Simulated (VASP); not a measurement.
# CF4 in VASP: notebook, part 2 of 2

VASP 6.6.1. Earlier steps stand in the parts before.

## (4) Single point, LDA

Input file INCAR:

```
ALGO = Normal
EDIFF = 1E-6
ENCUT = 520
ISIF = 2
ISMEAR = -1
LASPH = True
LCHARG = False
LREAL = Auto
LWAVE = False
NBANDS = 154
NELM = 100
PREC = Accurate
SIGMA = 0.02
```

Input file KPOINTS:

```
k-points
0
Gamma
  1 1 1
```

Input file POSCAR:

```
CF4
1.0
    8.9958830000      0.0000000000      0.0000000000
    0.0000000000      8.9958830000      0.0000000000
    0.0000000000      0.0000000000      8.9958830000
C F
8 32
Direct
    0.8412514925      0.4200477040      0.7843365682
    0.3095415981      0.3157333193      0.2101739207
    0.7961197361      0.8991224097      0.5097554070
    0.7528777331      0.4517733279      0.2643987255
    0.6805112961      0.8846380061      1.0039926042
    0.2401209531      0.1121624192      0.7208853205
    0.2027705340      0.7749878472     -0.0134728297
    0.2840855089      0.6648485757      0.5269299301
    0.9242783616      0.4518066765      0.8967657761
    0.7185509193      0.3392107256      0.8210533641
    0.7953971834      0.5599005678      0.7350473544
    0.9129620739      0.3624658080      0.6837905740
    0.3077741229      0.4063636666      0.3259379874
    0.3487373057      0.3875550627      0.0828045451
    0.4060635293      0.2064166464      0.2193558987
    0.1705446814      0.2671444260      0.1996024181
    0.8832262492      0.9141403907      0.6243078084
    0.7775334561      1.0332170839      0.4528182503
    0.8778571264      0.8177296214      0.4008500333
    0.6725854483      0.8303798527      0.5396135099
    0.8533792625      0.5477061007      0.3090413693
    0.6524095522      0.4442698955      0.3706917931
    0.7016209526      0.4970718272      0.1340724418
    0.8090923370      0.3205688647      0.2453455653
    0.7671286965      0.8351153522      1.1129202103
    0.6209396009      0.7677845521      0.9458882469
    0.5744072038      0.9727116282      1.0587398702
    0.7534557753      0.9635296502      0.9023461065
    0.2508703148      0.0863283793      0.8733995318
    0.1262132911      0.0427862390      0.6603131677
    0.2255920847      0.2605414054      0.7085463428
    0.3717589480      0.0729667116      0.6615581817
    0.2506813395      0.8856718123      0.0821042248
    0.0686869760      0.7995101759     -0.0470882069
    0.2828738435      0.7811462199     -0.1340057446
    0.2141979837      0.6380474268      0.0481553617
    0.2800947945      0.8146615513      0.5684600389
    0.2003138547      0.5945497513      0.6252082202
    0.2321395243      0.6626475689      0.3934355305
    0.4185914823      0.6202726292      0.5419034463
```

Potentials or basis: VASP PAW LDA potentials, release 64 (C, F).

Launch:

```bash
cat potpaw_LDA.64/C/POTCAR potpaw_LDA.64/F/POTCAR > POTCAR
mpirun -np 1 vasp_gam > vasp.out
```

OUTCAR:

```text
EDIFF = 1E-6
   ENCUT = 520
   ISIF = 2
   ISMEAR = -1
   LASPH = True
   LREAL = Auto
   NELM = 100
   PREC = Accurate

 ion  position               nearest neighbor table
   1  0.841  0.420  0.784-  12 1.23   9 1.29  10 1.36  11 1.40
   2  0.310  0.316  0.210-  15 1.31  13 1.32  16 1.33  14 1.36
   3  0.796  0.899  0.510-  20 1.30  17 1.30  18 1.32  19 1.43
   4  0.753  0.452  0.264-  24 1.30  21 1.31  22 1.32  23 1.32
   5  0.681  0.885  0.004-  26 1.29  25 1.33  28 1.33  27 1.33
   6  0.240  0.112  0.721-  30 1.32  31 1.35  32 1.35  29 1.39
   7  0.203  0.775  0.987-  34 1.26  35 1.30  36 1.35  33 1.38
   8  0.284  0.665  0.527-  40 1.28  39 1.29  38 1.32  37 1.40
   9  0.924  0.452  0.897-   1 1.29
  10  0.719  0.339  0.821-   1 1.36
  11  0.795  0.560  0.735-   1 1.40
  12  0.913  0.362  0.684-   1 1.23
  13  0.308  0.406  0.326-   2 1.32
  14  0.349  0.388  0.083-   2 1.36
[... 24 lines left out ...]
  39  0.232  0.663  0.393-   8 1.29
  40  0.419  0.620  0.542-   8 1.28

  LATTYP: Found a simple cubic cell.
 ALAT       =     8.9958830000

  Lattice vectors:

 A1 = (   8.9958830000,   0.0000000000,   0.0000000000)
 A2 = (   0.0000000000,   8.9958830000,   0.0000000000)
 A3 = (   0.0000000000,   0.0000000000,   8.9958830000)

Analysis of symmetry for initial positions (statically):
=====================================================================
 Subroutine PRICEL returns:
 Original cell was already a primitive cell.

 Routine SETGRP: Setting up the symmetry group for a
 simple cubic supercell.

 Subroutine GETGRP returns: Found  1 space group operations
 (whereof  1 operations were pure point group operations)
 out of a pool of 48 trial point group operations.

The static configuration has the point symmetry C_1 .

Analysis of symmetry for dynamics (positions and initial velocities):
=====================================================================
 Subroutine PRICEL returns:
 Original cell was already a primitive cell.

 Routine SETGRP: Setting up the symmetry group for a
 simple cubic supercell.

 Subroutine GETGRP returns: Found  1 space group operations
 (whereof  1 operations were pure point group operations)
 out of a pool of 48 trial point group operations.

The dynamic configuration has the point symmetry C_1 .

 Subroutine INISYM returns: Found  1 space group operations
 (whereof  1 operations are pure point group operations),
 and found     1 'primitive' translations

----------------------------------------------------------------------------------------

                                     Primitive cell

  volume of cell :     728.0000

  direct lattice vectors                    reciprocal lattice vectors
     8.995883000  0.000000000  0.000000000     0.111161962  0.000000000  0.000000000
     0.000000000  8.995883000  0.000000000     0.000000000  0.111161962  0.000000000
     0.000000000  0.000000000  8.995883000     0.000000000  0.000000000  0.111161962

  length of vectors
     8.995883000  8.995883000  8.995883000     0.111161962  0.111161962  0.111161962

  position of ions in fractional coordinates (direct lattice)
     0.841251492  0.420047704  0.784336568
     0.309541598  0.315733319  0.210173921
     0.796119736  0.899122410  0.509755407
     0.752877733  0.451773328  0.264398726
     0.680511296  0.884638006  0.003992604
     0.240120953  0.112162419  0.720885321
[... 32 lines left out ...]
     0.232139524  0.662647569  0.393435530
     0.418591482  0.620272629  0.541903446

  ion indices of the primitive-cell ions
   primitive index   ion index
                 1           1
                 2           2
                 3           3
                 4           4
                 5           5
                 6           6
[... 32 lines left out ...]
                39          39
                40          40

----------------------------------------------------------------------------------------

 KPOINTS: k-points

Automatic generation of k-mesh.
 Grid dimensions read from file:
 generate k-points for:    1    1    1

 Generating k-lattice:

  Cartesian coordinates                     Fractional coordinates (reciprocal lattice)
     0.111161962  0.000000000  0.000000000     1.000000000  0.000000000  0.000000000
     0.000000000  0.111161962  0.000000000     0.000000000  1.000000000  0.000000000
     0.000000000  0.000000000  0.111161962     0.000000000  0.000000000  1.000000000

  Length of vectors
     0.111161962  0.111161962  0.111161962

  Shift w.r.t. Gamma in fractional coordinates (k-lattice)
     0.000000000  0.000000000  0.000000000

 Subroutine IBZKPT returns following result:
 ===========================================

 Found      1 irreducible k-points:

 Following reciprocal coordinates:
            Coordinates               Weight
  0.000000  0.000000  0.000000      1.000000
   k-points           NKPTS =      1   k-points in BZ     NKDIM =      1   number of bands    NBANDS=    154
   number of dos      NEDOS =    301   number of ions     NIONS =     40
   total plane-waves  NPLWV = 343000
   dimension x,y,z NGX =    70 NGY =   70 NGZ =   70
   dimension x,y,z NGXF=   140 NGYF=  140 NGZF=  140
   ions per type =               8  32
   NGX,Y,Z   is equivalent  to a cutoff of  12.94, 12.94, 12.94 a.u.
   NGXF,Y,Z  is equivalent  to a cutoff of  25.87, 25.87, 25.87 a.u.
 SYSTEM =  unknown system
   PREC   = accura    normal or accurate (medium, high low for compatibility)
   ISTART =      0    job   : 0-new  1-cont  2-samecut
   ICHARG =      2    charge: 1-file 2-atom 10-const
   ISPIN  =      1    spin polarized calculation?
   LNONCOLLINEAR =      F non collinear calculations
   LSORBIT =      F    spin-orbit coupling
   LASPH  =      T    aspherical Exc in radial PAW
   ENCUT  =  520.0 eV  38.22 Ry    6.18 a.u.  16.73 16.73 16.73*2*pi/ulx,y,z
   NELM   =    100;   NELMIN=  2; NELMDL= -5     # of ELM steps
   EDIFF  = 0.1E-05   stopping-criterion for ELM
   LREAL  =      T    real-space projection
   EDIFFG = 0.1E-04   stopping-criterion for IOM
   NSW    =      0    number of steps for IOM
   IBRION =     -1    ionic relax: 0-MD 1-quasi-New 2-CG
   NFREE  =      0    steps in history (QN), initial steepest desc. (CG)
   ISIF   =      2    stress and relaxation
   ISYM   =      2    0-nonsym 1-usesym 2-fastsym
   POTIM  = 0.5000    time-step for ionic-motion
   TEBEG  =    0.0;   TEEND  =   0.0 temperature during run
   PSTRESS=    0.0 pullay stress
   NELECT =     256.0000    total number of electrons
   NUPDOWN=      -1.0000    fix difference up-down
   EMIN   =  10.00;   EMAX   =-10.00  energy-range for DOS
   EFERMI =   0.00;   METHOD = LEGACY
   ISMEAR =    -1;   SIGMA  =   0.02  broadening in eV -4-tet -1-fermi 0-gaus
   EFERMI_NEDOS =   21; number of points for ismear=-14 and -15
   IALGO  =     38    algorithm
   IMIX   =      4    mixing-type and parameters
     AMIX     =   0.40;   BMIX     =  1.00
     AMIX_MAG =   1.60;   BMIX_MAG =  1.00
  volume/ion in A,a.u.               =      18.20       122.82
  Fermi-wavevector in a.u.,A,eV,Ry     =   1.155521  2.183617 18.166878  1.335228
  Thomas-Fermi vector in A             =   2.292148
   LORBIT       =      0    0 simple, 1 ext, 2 COOP (PROOUT), +10 PAW based schemes
   GGA     = CA    functional components
   LHFCALC =     F    Hartree Fock is set to
   AEXX    =    0.0000 exact exchange contribution
   IVDW    =     0    specifies the selected vdW correction
   LEPSILON=     F    determine dielectric tensor
   LRPA    =     F    only Hartree local field effects (RPA)
 non-spin polarized calculation
  energy-cutoff  :      520.00
  volume of cell :      728.00
 maximum number of plane-waves:      9775
 NGX is ok and might be reduce to    70
   NGX = 33   NGY = 33   NGZ = 33

 number of electron     256.0000016 magnetization

 Free energy of the ion-electron system (eV)
  ---------------------------------------------------
  ext. energy  EPLUGINS =         0.00000000
  ---------------------------------------------------
  free energy    TOTEN  =      -225.62238959 eV

  energy without entropy =     -225.62238959  energy(sigma->0) =     -225.62238959

 E-fermi :  -5.7455     XC(G=0):  -7.0131

 val. band max:       -6.2747506522   @ k =   0.0000   0.0000   0.0000
 cond. band min:       2.1390612101   @ k =   0.0000   0.0000   0.0000
 fundamental gap:      8.4138118623
 Fermi energy:        -5.7455084277

 k-point     1 :       0.0000    0.0000    0.0000
  band No.  band energies     occupation
      1     -31.8426      2.00000
      2     -31.2956      2.00000
      3     -31.2855      2.00000
      4     -31.2494      2.00000
      5     -31.1079      2.00000
      6     -31.0577      2.00000
[... 132 lines left out ...]
    139       5.2081      0.00000
    140       5.2371      0.00000
 [bands above 140 left out]

------------------------ aborting loop because EDIFF is reached ----------------------------------------

  FORCE on cell =-STRESS in cart. coord.  units (eV):
  Direction    XX          YY          ZZ          XY          YZ          ZX
  --------------------------------------------------------------------------------------
  -------------------------------------------------------------------------------------
  Total        6.3896343     -2.5435141      1.5305898     -2.8640581      2.4121696      2.9754786
  in kB       14.0622622     -5.5977479      3.3685113     -6.3031990      5.3086859      6.5484122
  external PRESSURE =       3.9443419 kB  Pullay stress =       0.0000000 kB

 VOLUME and BASIS-vectors are now :
 -----------------------------------------------------------------------------
  energy-cutoff  :      520.00
  volume of cell :      728.00
      direct lattice vectors                 reciprocal lattice vectors
     8.995883000  0.000000000  0.000000000     0.111161962  0.000000000  0.000000000
     0.000000000  8.995883000  0.000000000     0.000000000  0.111161962  0.000000000
     0.000000000  0.000000000  8.995883000     0.000000000  0.000000000  0.111161962

 POSITION                                       TOTAL-FORCE (eV/Angst)
 -----------------------------------------------------------------------------------
      7.56780      3.77870      7.05580        -3.948312      3.750324      1.720334
      2.78460      2.84030      1.89070        -0.369385      0.530140     -1.607275
      7.16180      8.08840      4.58570         2.354395     -0.526277     -2.499459
      6.77280      4.06410      2.37850         0.183370      0.678785     -0.027326
      6.12180      7.95810      0.03592        -0.123949      0.771586      0.680119
      2.16010      1.00900      6.48500         1.401961      0.898052      1.857042
[... 32 lines left out ...]
      2.08830      5.96110      3.53930        -0.323457     -0.735228     -1.104932
      3.76560      5.57990      4.87490         1.684307     -0.811062     -0.529743
 -----------------------------------------------------------------------------------
    total drift:                                0.016504     -0.001929      0.008468

  FREE ENERGIE OF THE ION-ELECTRON SYSTEM (eV)
  ---------------------------------------------------
  free  energy   TOTEN  =      -225.6223895899 eV

  energy  without entropy=     -225.6223895899  energy(sigma->0) =     -225.62238959
```

Wall time 3.5 min (1 thread of Intel Xeon 8259CL, shared host); peak memory 0.49 GiB.

Results:

```
Free energy            : -225.6224 eV
Pressure               : 0.4 GPa
Largest force          : 5.711 eV/Å
Band gap on the k mesh : 8.41 eV
```

Forces in eV/Å, atoms in the order of the input:
```
C   -3.948  3.750  1.720
C   -0.369  0.530 -1.607
C    2.354 -0.526 -2.499
C    0.183  0.679 -0.027
C   -0.124  0.772  0.680
C    1.402  0.898  1.857
C    2.010  0.182  1.771
C   -1.021  3.212  2.102
F    0.845 -0.522  2.046
F    1.162  0.604 -0.094
F   -0.479 -0.978  0.046
F    2.448 -2.806 -3.708
F    1.000 -0.025  0.057
F   -0.572  0.093  0.972
F   -0.020 -0.388  0.936
F    0.086 -0.509 -0.432
F    0.126 -0.455  1.103
F   -0.825  0.151 -0.220
F   -1.417  0.865  1.581
F   -0.311 -0.039  0.081
F    0.932  0.445  0.136
F   -1.155  0.043  0.034
F   -0.846  0.270 -0.111
F    0.853 -1.518 -0.085
F    0.534  0.692  0.124
F   -0.883 -1.212 -1.244
F    0.028  0.003  0.260
F    0.416 -0.277  0.163
F   -0.550 -0.160 -1.934
F    0.645  0.242  0.395
F   -0.251 -0.682 -0.380
F   -1.176  0.009  0.094
F   -0.297 -1.600 -0.548
F   -3.066  0.516 -0.404
F    1.084 -0.155 -0.705
F    0.235  1.061  0.008
F    0.180 -1.032 -0.261
F   -0.573 -0.585 -0.273
F   -0.323 -0.735 -1.105
F    1.684 -0.811 -0.530
```

Stress tensor (GPa, compression positive):
```
 1.41 -0.63  0.65
-0.63 -0.56  0.53
 0.65  0.53  0.34
```

Caveat: the k points lie up to 0.70 Å⁻¹ apart; the atoms stand as in a frame of molecular dynamics.

## (5) Single point, LDA

Input file INCAR:

```
ALGO = Normal
EDIFF = 1E-6
ENCUT = 520
GGA = CA
ISIF = 2
ISMEAR = -1
LASPH = T
LCHARG = F
LREAL = Auto
LWAVE = F
NBANDS = 154
NELM = 80
PREC = Accurate
SIGMA = 0.02
```

KPOINTS is that of step 4.

Input file POSCAR:

```
CF4
1.0
    8.9958830000      0.0000000000      0.0000000000
    0.0000000000      8.9958830000      0.0000000000
    0.0000000000      0.0000000000      8.9958830000
C F
8 32
Direct
    0.8252108214      0.4219819222      0.7582246234
    0.3319629657      0.2646988628      0.2116746072
    0.7801124136      0.9005230504      0.5336663449
    0.7185286870      0.4474713600      0.2757483618
    0.6934838970      0.8595598676      1.0078610404
    0.2614973983      0.1698221286      0.7455076950
    0.1976237352      0.7710749462     -0.0234551739
    0.2985810287      0.6989752979      0.5039527526
    0.9045026486      0.4270842562      0.8848269814
    0.7038441918      0.3505492457      0.7849924238
    0.7702634639      0.5594892686      0.7210520635
    0.9010899764      0.3646668148      0.6459399261
    0.3525056962      0.2998482750      0.3474922918
    0.3598979667      0.3949251007      0.1337167235
    0.4295298194      0.1606623830      0.1715451390
    0.1995134886      0.2187111593      0.1896645388
    0.8500888684      0.9163080489      0.6585012277
    0.8171738116      1.0055933364      0.4333649070
    0.8160621920      0.7658058692      0.4732387026
    0.6402262013      0.8983442759      0.5491178576
    0.8561805439      0.5077322593      0.2833073752
    0.6377139409      0.4834433707      0.3871771120
    0.6535989852      0.5004289184      0.1496684650
    0.7323683512      0.2993813948      0.2660105739
    0.8045346966      0.8092701962      1.0880866281
    0.6310108746      0.7534780077      0.9314927729
    0.5943496597      0.9243672911      1.0960347083
    0.7467415928      0.9615176187      0.9171084150
    0.2718132283      0.1243902350      0.8844156822
    0.1622075343      0.0850166682      0.6890818833
    0.2296606125      0.3127430626      0.7378708683
    0.3874216683      0.1460223527      0.6718406631
    0.2621643701      0.8774791758      0.0632845047
    0.0942431110      0.8448976048     -0.1028581630
    0.3034610388      0.7024435511     -0.1013574765
    0.1411201102      0.6753089163      0.0662302967
    0.3131432456      0.8398842004      0.5533642445
    0.1998469744      0.6299548360      0.5825776080
    0.2554613038      0.7032661496      0.3660007583
    0.4284737807      0.6343346173      0.5162694979
```

Launch:

```bash
cat potpaw_LDA.64/C/POTCAR potpaw_LDA.64/F/POTCAR > POTCAR
mpirun -np 1 vasp_gam > vasp.out
```

It took 3.7 min on 1 thread of Intel Xeon 8259CL, shared host; peak memory 0.48 GiB.

The run converged. Its results:

- Free energy: -226.0792 eV
- Pressure: 1.0 GPa
- Largest force: 3.346 eV/Å
- Band gap on the k mesh: 8.52 eV

Forces on the atoms (eV/Å):
```
C   -0.744  1.941  0.294
C    2.006  1.399 -1.965
C    1.706 -1.349 -2.543
C    1.294 -0.062 -2.396
C    0.017  0.995  0.383
C    1.243 -0.119  0.309
C    1.169  2.130  0.771
C    0.598  1.548  0.317
F    0.149  0.215 -1.060
F   -1.112 -2.121  0.252
F    1.626 -0.204  0.037
F    0.083  0.189  0.471
F    0.298  0.279  2.829
F   -0.410 -1.328 -0.042
F   -0.036  0.153 -0.233
F   -1.887 -0.519 -0.593
F    0.618  0.449  0.718
F    0.186 -0.109  0.665
F    0.459  0.456  0.203
F   -2.934  0.508  0.827
F   -0.834 -0.337  0.240
F   -0.642  0.365  1.440
F    0.405 -0.459  0.650
F   -0.132  0.518  0.043
F    0.469 -0.640  0.538
F   -0.398 -0.812 -0.394
F   -0.295 -0.121  0.231
F    0.176  0.554 -0.630
F    0.790  0.526  1.214
F   -2.311 -0.774 -1.734
F   -0.353  0.255  0.072
F    0.597  0.171  0.103
F    0.147 -0.338 -0.560
F    0.650 -1.182 -0.202
F   -0.612  0.624 -0.603
F   -1.371 -1.261  0.618
F   -0.123 -0.140  0.055
F   -0.996 -0.780  1.019
F   -0.208 -0.059 -1.331
F    0.713 -0.557 -0.013
```

Stress tensor (GPa, compression positive):
```
 1.94  1.25 -0.19
 1.25 -0.57  0.28
-0.19  0.28  1.56
```

Levels at points of the mesh, in eV from the valence-band top:
```tsv
k point	band 126	band 127	band 128	band 129	band 130	band 131
(0.00, 0.00, 0.00)	-0.04	-0.04	0.00	8.52	10.40	10.42
```

Caveat: the k points lie up to 0.70 Å⁻¹ apart; the atoms stand as in a frame of molecular dynamics.

## (6) The runs side by side

```tsv
cell	gap on the mesh (eV)	pressure (GPa)	largest force (eV/Å)
as given, atomic positions A	8.40	0.6	4.48
as given, atomic positions B	8.44	1.8	5.03
as given, atomic positions C	8.41	0.4	5.71
as given, atomic positions D	8.52	1.0	3.35
```

Alike in all rows: task single point; level LDA; potentials or basis VASP PAW LDA potentials, release 64 (C, F); no spin polarisation; k mesh 1 × 1 × 1; cutoff (eV) 520; smearing fermi-dirac 0.02 eV.

Caveats: all runs use coarse meshes; the atoms stand as in a frame of molecular dynamics (at least some runs).

Absolute energies hang on the potentials; compare differences alone.
